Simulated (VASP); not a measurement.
A run of VASP 6.6.1 is set up as follows.

The input INCAR:

```
SYSTEM = C
ALGO     = Normal         ! electronic algorithm
EDIFF    = 1E-6           ! SCF threshold, eV
ENCUT    = 520            ! plane-wave cutoff, eV
GGA      = PE             ! functional
GGA_COMPAT= .FALSE.      
ISIF     = 2              ! what is computed and relaxed
ISMEAR   = -1             ! smearing method
ISYM     = -1           
LASPH    = .TRUE.         ! aspherical terms in the spheres
LCHARG   = .FALSE.        ! write CHGCAR
LREAL    = Auto         
LWAVE    = .FALSE.        ! write WAVECAR
NBANDS   = 46             ! bands
NELM     = 120            ! most SCF steps
PREC     = Accurate       ! precision mode
SIGMA    = 0.517          ! smearing width, eV
```

KPOINTS

```
explicit points
1
Reciprocal
  0.25000000   0.25000000   0.25000000 1
```

The input POSCAR:

```
C
1.0
    5.4696720000     -0.0080320000      0.0476870000
   -0.0080320000      5.1910130000      0.0535580000
    0.0476870000      0.0535580000      5.3543890000
C
16
Direct
    0.3174887440      0.1428354550      0.4001711368
    0.7952057826      0.7095046429      0.3022194264
    0.8807223234     -0.0481853634      1.2297847068
    0.5335547095      0.5936709576      0.3562838911
    0.5116029509      0.6060269907      0.6436612275
    1.0487187866      0.7131751800      0.5459441798
    1.1852584399      0.2008526655      0.6516523760
    1.1718713495      0.9356147833      0.7104441449
    0.2308463035      0.2947539042      1.1330111060
    0.5844250669      0.3805474459      0.9405945593
    0.8469930491      0.3654058659      0.8531208762
    0.0273066319      0.4184624119      0.1069215962
    0.4908479122      0.4474208267      0.1476000289
    1.0236181241      0.3990126685      0.6972021275
    0.2243799408      0.0114686764      0.2121843882
    0.4477603016      0.8739375221      0.6221922443
```

Potentials or basis: VASP PAW PBE potentials, release 64 (C).

The run is started by

```sh
$ cat potpaw_PBE.64/C/POTCAR > POTCAR
$ mpirun -np 1 vasp_std > vasp.out
```

Q: What does it give for the pressure?

A: -2.3 GPa.

Q: What does it give for the largest force?

A: 11.100 eV/Å.

Forces in eV/Å, atoms in the order of the input:
```
C    0.560  0.778  4.813
C    1.178  1.421  0.845
C    2.058 -1.406  0.066
C    5.243  0.588  1.756
C   -0.686  1.216 -2.296
C   -0.701 -0.311  1.849
C   -0.341  1.315 -3.815
C    1.523 -3.667 -1.728
C    3.544 -1.788  1.897
C    6.068  0.745 -8.771
C   -5.148  0.781  9.803
C   -6.094  1.292 -2.751
C   -4.752  0.002  4.663
C    3.836  1.762 -6.079
C   -3.854  0.318 -2.785
C   -2.434 -3.048  2.532
```

Caveat: the atoms stand as in a frame of molecular dynamics; so wide a smearing shifts energies and pressures.

Time and hardware: the PBE single point behind this (16 atoms in its input) took 32 s of wall time on one MPI rank of Intel Xeon 8259CL. The host was shared, so the time is rough.
